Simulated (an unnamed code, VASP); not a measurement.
## One calculation of W, two programs

The input INCAR:

```
SYSTEM = W
PREC = Accurate
ENCUT = 520
EDIFF = 1E-6
ISMEAR = 0
SIGMA = 0.1
LREAL = .False.
LASPH = .True.
NELM = 80
ALGO = Normal
ISIF = 2
LWAVE = .False.
LCHARG = .False.
GGA = PE
NBANDS = 51
```

The input KPOINTS:

```
regular mesh
0
Gamma
  6 6 1
  0 0 0
```

The input POSCAR:

```
W
1.0
    3.4356863900      0.0000000000      0.0000000000
   -1.7178431900      2.9753916900      0.0000000000
    0.0000000000      0.0000000000     15.9459603500
W
6
Direct
    0.0000000000      0.0000000000      0.7500000000
    0.3333333300      0.6666666700      0.9166666700
    0.6666666700      0.3333333300      0.0833333300
    0.0000000000      0.0000000000      0.2500000000
    0.6666666700      0.3333333300      0.4166666700
    0.3333333300      0.6666666700      0.5833333300
```

Input for the unnamed code:

```yaml
crystal:
  lattice:
    - [3.43568639, 0.0, 0.0]
    - [-1.71784319, 2.97539169, 0.0]
    - [0.0, 0.0, 15.94596035]
  atoms:
    - { symbol: W, position: [0.0, 0.0, 0.75] }
    - { symbol: W, position: [0.33333333, 0.66666667, 0.91666667] }
    - { symbol: W, position: [0.66666667, 0.33333333, 0.08333333] }
    - { symbol: W, position: [0.0, 0.0, 0.25] }
    - { symbol: W, position: [0.66666667, 0.33333333, 0.41666667] }
    - { symbol: W, position: [0.33333333, 0.66666667, 0.58333333] }
basis:
  ecutwfc: 420
kpoints:
  mp_grid: { grid: [6, 6, 1] }
hamiltonian:
  xc: pbe
scf:
  occupations: { method: gaussian, width: 0.1 }
  lower_state_search: "off"
output:
  forces: true
  stress: true
  eigenvalues: true
```

Alike in both runs: task single point; functional PBE; k mesh 6 × 6 × 1; occupations gaussian, width 0.1 eV; no spin polarisation.

```csv
,VASP,unnamed code
version,VASP 6.6.1,unnamed code
potentials or method,"VASP PAW PBE potentials, release 64 (W_sv)","scalar-relativistic, plane waves, PAW"
plane-wave cutoff (eV),520,420
valence electrons in the cell,84,84
```

```tsv
	VASP	unnamed code	unnamed code less VASP
gap on the k mesh at the Fermi level (eV)	none	none	-
rms of the force components (eV/Å)	0.072	0.072	+0.0001
```

Atom by atom the forces differ by 0.000 eV/Å (rms over components). A gap of «none» marks a metal or a gap that the smearing closes. The functional is the same, so the differences come from potentials, cutoffs and numerics.

The k mesh is coarse, so the values compare programs but aren't converged. Neither program's run includes spin-orbit coupling.

Cost of the runs:

|  | unnamed code | VASP |
| --- | --- | --- |
| wall time | 6.1 s | not given |
| run on | 1 thread | 1 core |
| processor | Intel Xeon at 2.5 GHz (Skylake/Cascade Lake) | Intel Xeon 8259CL |
| launch command | `dft run input.yaml --threads 1 --pin off --max-ram 2560MiB --backend cpu --events-out ev --progress --plain --runs-dir out` | `mpirun -np 1 vasp_std > vasp.out` |

Each run was timed once on a host shared with other jobs, which can slow it. A run may also have computed things that aren't shown. The unnamed code was a development build. These times show the scale of the cost.
